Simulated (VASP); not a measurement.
WSe2, 6 atoms in the cell. The structure is monoclinic, space group Cm (No. 8). The conventional cell has a = 5.666 Å, b = 3.271 Å, c = 13.229 Å, α = 90.00°, β = 92.04°, γ = 90.00°. W (site symmetry m) has 6 Se at 2.52 Å and 6 W at 3.27 Å within 3.3 Å. W (site symmetry m) has 6 Se at 2.19 to 2.74 Å within 2.9 Å. Within 2.9 Å of Se (site symmetry m) lie 3 W at 2.19 to 2.74 Å. Within 3.4 Å of Se (site symmetry m) lie 3 W at 2.52 Å and 7 Se at 3.27 to 3.35 Å. Within 3.4 Å of Se (site symmetry m) lie 3 W at 2.52 Å and 7 Se at 3.27 to 3.38 Å. Se (site symmetry m) has 3 W at 2.52 Å and 7 Se at 3.27 to 3.35 Å within 3.4 Å.  This cell differs from its parent crystal: the part above a cut slid along it.

| Property | Result |
| --- | --- |
| Program | VASP 6.6.1 |
| Task | single point |
| Functional | PBEsol |
| Potentials or basis | VASP PAW PBE potentials, release 64 (W_sv, Se) |
| Cutoff | 520 eV |
| k mesh | 9 × 9 × 2 |
| Occupations | gaussian, width 0.05 eV |
| Spin | no spin polarisation |
| Dipole correction | no |
| Further INCAR settings | ALGO = Normal; EDIFF = 1e-06; NBANDS = 35 |

Potentials or basis: VASP PAW PBE potentials, release 64 (W_sv, Se).

The run is started by

```console
$ cat potpaw_PBE.64/W_sv/POTCAR potpaw_PBE.64/Se/POTCAR > POTCAR
$ mpirun -np 1 vasp_std > vasp.out
```

Hardware: 1 thread of Intel(R) Xeon(R) Platinum 8488C (Sapphire Rapids) (shared host).

Task: Estimate the wall time of this run.

Result: It took 2 min on 1 thread of Intel(R) Xeon(R) Platinum 8488C (Sapphire Rapids), with other jobs on the host, peak memory 0.34 GiB. Counts: scf iterations 14, k points 50.
